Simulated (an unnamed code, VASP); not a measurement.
## Two plane-wave programs on Pt

POSCAR

```
Pt
1.0
    1.9307081736      1.9307081736      0.0000000000
   -1.9307081736      1.9307081736      0.0000000000
    0.0000000000      0.0000000000      3.8614163472
Pt
2
Direct
    0.0000000000      0.0000000000      0.0000000000
    0.5000000000      0.5000000000      0.5000000000
```

File INCAR.step1:

```
ALGO = Normal
EDIFF = 1E-4
ENCUT = 520
GGA = PE
ISMEAR = 0
LASPH = True
LCHARG = False
LREAL = False
LWAVE = True
NBANDS = 17
NELM = 80
PREC = Accurate
SIGMA = 0.1
```

File INCAR.step2:

```
ALGO = Normal
EDIFF = 1E-6
ENCUT = 520
ISIF = 2
ISMEAR = 0
ISTART = 1
LASPH = True
LCHARG = False
LMIXTAU = True
LREAL = False
LWAVE = False
METAGGA = R2SCAN
NBANDS = 17
NELM = 80
PREC = Accurate
SIGMA = 0.1
```

The input KPOINTS:

```
k-points
0
Gamma
  18 18 14
```

Input for the unnamed code:

```yaml
crystal:
  lattice:
    - [1.9307081736, 1.9307081736, 0.0]
    - [-1.9307081736, 1.9307081736, 0.0]
    - [0.0, 0.0, 3.8614163472]
  atoms:
    - { symbol: Pt, position: [0.0, 0.0, 0.0] }
    - { symbol: Pt, position: [0.5, 0.5, 0.5] }
basis:
  ecutwfc: 500
kpoints:
  mp_grid: { grid: [18, 18, 14] }
hamiltonian:
  xc: r2scan
scf:
  occupations: { method: gaussian, width: 0.1 }
output:
  forces: true
  stress: true
  eigenvalues: true
```

Change from the starting cell: equal strain along all axes, cell held, atoms relaxed: -2.0 %.

Alike in both runs: task single point; functional r2SCAN; k mesh 18 × 18 × 14; occupations gaussian, width 0.1 eV; no spin polarisation.

```csv
,VASP,unnamed code
version,VASP 6.6.1,unnamed code
potentials or method,"VASP PAW PBE potentials, release 64 (Pt)","scalar-relativistic, plane waves, PAW"
plane-wave cutoff (eV),520,500
valence electrons in the cell,20,36
```

```tsv
	VASP	unnamed code	unnamed code less VASP
gap on the k mesh at the Fermi level (eV)	none	none	-
pressure (GPa)	20.4	19.3	-1.07
```

VASP's potentials were made for PBE, not for r2SCAN. A gap of «none» marks a metal or a gap that the smearing closes. With one functional, cell and mesh, what is left measures potentials, basis and numerics. VASP's potentials hold 20 valence electrons a cell and the unnamed code's 36, so a difference there can come from the potentials and not from the codes.

Spin-orbit coupling is off throughout.

How long it took:

- unnamed code: 18 s of wall time on 1 thread of an AMD EPYC 7R43 (Zen 3), started by `dft run input.yaml --threads 1 --pin off --max-ram 2560MiB --backend cpu --events-out ev --progress --plain --runs-dir out`.

Each run was timed once on a host shared with other jobs, which can slow it. A time includes anything else that the run computed. The unnamed code was a development build. These times show the scale of the cost.
